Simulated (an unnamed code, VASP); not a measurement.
## Two plane-wave programs on InSb

```
CELL_PARAMETERS angstrom
0.00000 3.25999 3.25999
3.25999 0.00000 3.25999
3.25999 3.25999 0.00000
ATOMIC_POSITIONS crystal
In 0.00000 0.00000 0.00000
Sb 0.25000 0.25000 0.25000
```

Alike in both runs: functional PBEsol; k mesh 10 × 10 × 10; occupations gaussian, width 0.1 eV; no spin polarisation.

The unnamed code relaxed the structure, and its values are those at the end. VASP's run is a single point on that final structure, the one shown.

```csv
,VASP,unnamed code
version,VASP 6.6.1,unnamed code
potentials or method,"VASP PAW PBE potentials, release 64 (In_d, Sb)","scalar-relativistic, plane waves, PAW"
plane-wave cutoff (eV),500,420
valence electrons in the cell,18,28
```

|  | VASP | unnamed code | unnamed code less VASP |
| --- | --- | --- | --- |
| gap on the k mesh at the Fermi level (eV) | none | none | - |
| pressure (GPa) | 0.0 | 0.0 | -0.02 |

VASP's potentials were made for PBE, not for PBEsol. A gap of «none» marks a metal or a gap that the smearing closes. VASP's potentials hold 18 valence electrons a cell and the unnamed code's 28, so a difference there can come from the potentials and not from the codes.

Spin-orbit coupling is off throughout.

How long it took:

- unnamed code: 8.1 s of wall time on 4 threads of an Intel Xeon 6975P-C (Granite Rapids), started by `dft run input.yaml --threads 4 --pin off --max-ram 8192MiB --backend cpu --events-out ev --progress --plain --runs-dir out`.

Each time is that of a single run on a shared host, so it is rough. The unnamed code's time covers its whole relaxation, of 4 steps. The unnamed code was a development build.
